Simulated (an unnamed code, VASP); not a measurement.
# HfN in VASP and in the unnamed code

File INCAR:

```
PREC     = Accurate       # precision mode
ENCUT    = 600            # plane-wave cutoff, eV
EDIFF    = 1E-6           # SCF threshold, eV
ISMEAR   = 0              # smearing method
SIGMA    = 0.1            # smearing width, eV
LREAL    = False          # projectors in reciprocal space
LASPH    = True           # aspherical terms in the spheres
NELM     = 200            # most SCF steps
ALGO     = Normal         # electronic algorithm
ISIF     = 2              # what is computed and relaxed
LWAVE    = False          # write WAVECAR
LCHARG   = False          # write CHGCAR
MAGMOM   = 0 0 0 0 0 0    # initial moments
LORBIT   = 11             # projections on sites
LSORBIT  = True           # spin-orbit coupling
GGA_COMPAT= False        
LORBMOM  = True         
LMAXMIX  = 4              # l up to which the mixer works
GGA      = PS             # functional
NBANDS   = 27             # bands
```

KPOINTS

```
Automatic mesh
0
Gamma
  16 16 16
```

Contents of POSCAR:

```
HfN
1.0
    0.0000000000      2.2507733547      2.2507733547
    2.2507733547      0.0000000000      2.2507733547
    2.2507733547      2.2507733547      0.0000000000
Hf N
1 1
Direct
    0.0000000000      0.0000000000      0.0000000000
    0.5000000000      0.5000000000      0.5000000000
```

Input for the unnamed code:

```yaml
crystal:
  lattice:
    - [0.0, 2.2507733547, 2.2507733547]
    - [2.2507733547, 0.0, 2.2507733547]
    - [2.2507733547, 2.2507733547, 0.0]
  atoms:
    - { symbol: Hf, position: [0.0, 0.0, 0.0] }
    - { symbol: "N", position: [0.5, 0.5, 0.5] }
basis:
  ecutwfc: 420
kpoints:
  mp_grid: { grid: [16, 16, 16] }
hamiltonian:
  xc: pbesol
scf:
  occupations: { method: gaussian, width: 0.1 }
output:
  forces: true
  stress: true
  eigenvalues: true
magnetization:
  noncollinear: true
  spin_orbit: true
```

Alike in both runs: task single point; functional PBEsol; k mesh 16 × 16 × 16; occupations gaussian, width 0.1 eV; non-collinear spin, spin-orbit coupling.

|  | VASP | unnamed code |
| --- | --- | --- |
| version | VASP 6.6.1 | unnamed code |
| potentials or method | VASP PAW PBE potentials, release 64 (Hf_pv, N) | plane waves, PAW |
| plane-wave cutoff (eV) | 600 | 420 |
| valence electrons in the cell | 15 | 31 |

The unnamed code gave:

| Property | Result |
| --- | --- |
| pressure (GPa) | -0.4 |

**Question.** Estimate VASP's values.

**Answer.** Pressure (GPa): -2.1.

VASP's potentials were made for PBE, not for PBEsol. VASP's potentials hold 15 valence electrons a cell and the unnamed code's 31, so a difference there can come from the potentials and not from the codes.

How long it took:

- unnamed code: 5.5 s of wall time on 2 threads of an Intel Xeon Gold 6455B (Sapphire Rapids), started by `dft run input.yaml --threads 2 --pin off --max-ram 5120MiB --backend cpu --events-out ev --progress --plain --runs-dir out`.

Each time is that of a single run on a host shared with other jobs, which can slow it. A time includes anything else that the run computed. The unnamed code was a development build. These times show the scale of the cost.
